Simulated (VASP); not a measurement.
A run of VASP 6.6.1 is set up as follows.

File INCAR:

```
PREC = Accurate
ENCUT = 700
EDIFF = 1E-6
ISMEAR = 0
SIGMA = 0.02
LREAL = F
LASPH = T
NELM = 120
ALGO = Normal
ISIF = 2
LWAVE = F
LCHARG = F
GGA = CA
NBANDS = 69
GGA_COMPAT = F
```

KPOINTS

```
Automatic mesh
0
Gamma
  6 6 4
```

The input POSCAR:

```
Ta2O5
1.0
    6.3675696675     -2.4098758281      0.0086725057
    6.3675696675      2.4098758281      0.0086725057
   -1.3493223928      0.0000000000      5.3045980836
Ta O
4 10
Direct
    0.8959010502      0.3841561817      0.7658601935
    0.6158438183      0.1040989498      0.7341398065
    0.1040989498      0.6158438183      0.2341398065
    0.3841561817      0.8959010502      0.2658601935
    0.9024893306      0.0975106694      0.7500000000
    0.0975106694      0.9024893306      0.2500000000
    0.3358275993      0.4446637088      0.5274423468
    0.5553362912      0.6641724007     -0.0274423468
    0.6641724007      0.5553362912      0.4725576532
    0.4446637088      0.3358275993      1.0274423468
    0.8666954333      0.7219785627      0.8719160027
    0.2780214373      0.1333045667      0.6280839973
    0.1333045667      0.2780214373      0.1280839973
    0.7219785627      0.8666954333      0.3719160027
```

Potentials or basis: VASP PAW LDA potentials, release 64 (Ta_sv_GW, O).

Run with:

```bash
$ cat potpaw_LDA.64/Ta_sv_GW/POTCAR potpaw_LDA.64/O/POTCAR > POTCAR
$ mpirun -np 1 vasp_std > vasp.out
```

Question: What does it give for the largest force?

Answer: 0.133 eV/Å.

Question: Predict the band gap on the k mesh.

Answer: 3.18 eV (least direct gap 3.38 eV).

Question: Estimate the pressure.

Answer: 1.0 GPa.

Stress tensor (GPa, compression positive):
```
 0.91  0.00 -0.10
 0.00  0.87  0.00
-0.10  0.00  1.13
```

Caveat: spin-orbit coupling is left out, which moves the levels of the heavy elements. A k mesh can miss the band edges.

The LDA single point behind this (14 atoms in its input) took 13 min (wall time) on one MPI rank of Intel Xeon 6975P-C (Granite Rapids). The host was shared, so the time is rough.
